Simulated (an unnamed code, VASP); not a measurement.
# InSb: VASP beside the unnamed code

Contents of INCAR:

```
PREC = Accurate ; ENCUT = 500
EDIFF = 1E-6 ; ISMEAR = 0
SIGMA = 0.1 ; LREAL = F
LASPH = T ; NELM = 120
ALGO = Normal ; ISIF = 2
LWAVE = F ; LCHARG = F
GGA = CA ; NBANDS = 26
GGA_COMPAT = F
```

Contents of KPOINTS:

```
regular mesh
0
Gamma
  4 4 4
```

File POSCAR:

```
InSb
1.0
    4.5321696654      0.0000000000      0.0000000000
    0.0000000000      6.4094558078      0.0000000000
    0.0000000000      0.0000000000      4.5958973413
In Sb
2 2
Direct
    0.0000000000      0.0000000000      0.0000000000
    0.5000000000      0.5000000000      0.5000000000
    0.0000000000      0.2500000000      0.5000000000
    0.5000000000      0.7500000000      0.0000000000
```

Input for the unnamed code:

```yaml
crystal:
  lattice:
    - [4.5321696654, 0.0, 0.0]
    - [0.0, 6.4094558078, 0.0]
    - [0.0, 0.0, 4.5958973413]
  atoms:
    - { symbol: In, position: [0.0, 0.0, 0.0] }
    - { symbol: In, position: [0.5, 0.5, 0.5] }
    - { symbol: Sb, position: [0.0, 0.25, 0.5] }
    - { symbol: Sb, position: [0.5, 0.75, 0.0] }
basis:
  ecutwfc: 420
kpoints:
  mp_grid: { grid: [4, 4, 4] }
hamiltonian:
  xc: lda
scf:
  occupations: { method: gaussian, width: 0.1 }
output:
  forces: true
  stress: true
  eigenvalues: true
```

Alike in both runs: task single point; functional LDA; k mesh 4 × 4 × 4; occupations gaussian, width 0.1 eV; no spin polarisation.

|  | VASP | unnamed code |
| --- | --- | --- |
| version | VASP 6.6.1 | unnamed code |
| potentials or method | VASP PAW LDA potentials, release 64 (In_d, Sb), cutoff 500 eV | scalar-relativistic, plane waves, PAW |
| valence electrons in the cell | 36 | 56 |

|  | VASP | unnamed code | unnamed code less VASP |
| --- | --- | --- | --- |
| gap on the k mesh at the Fermi level (eV) | none | none | - |
| pressure (GPa) | 0.5 | 0.4 | -0.09 |
| traceless stress, the component that is largest in VASP (GPa) | 0.88 | 0.87 | -0.004 |
| rms of the force components (eV/Å) | 0.067 | 0.066 | -0.0013 |

LDA's correlation is that of Perdew and Zunger in VASP and of Perdew and Wang (1992) in the unnamed code. Atom by atom the forces differ by 0.001 eV/Å (rms over components). A gap of «none» marks a metal or a gap that the smearing closes. VASP's potentials hold 36 valence electrons a cell and the unnamed code's 56, so a difference there can come from the potentials and not from the codes.

Spin-orbit coupling is off throughout.

Cost of the runs:

- unnamed code: 3.3 s of wall time on 4 threads of an Intel Xeon at 2.7 GHz, started by `dft run input.yaml --threads 4 --pin off --max-ram 8192MiB --backend cpu --events-out ev --progress --plain --runs-dir out`.

Each time is that of a single run on a shared host, so it is rough. A time includes anything else that the run computed. The unnamed code was a development build. These times show the scale of the cost.
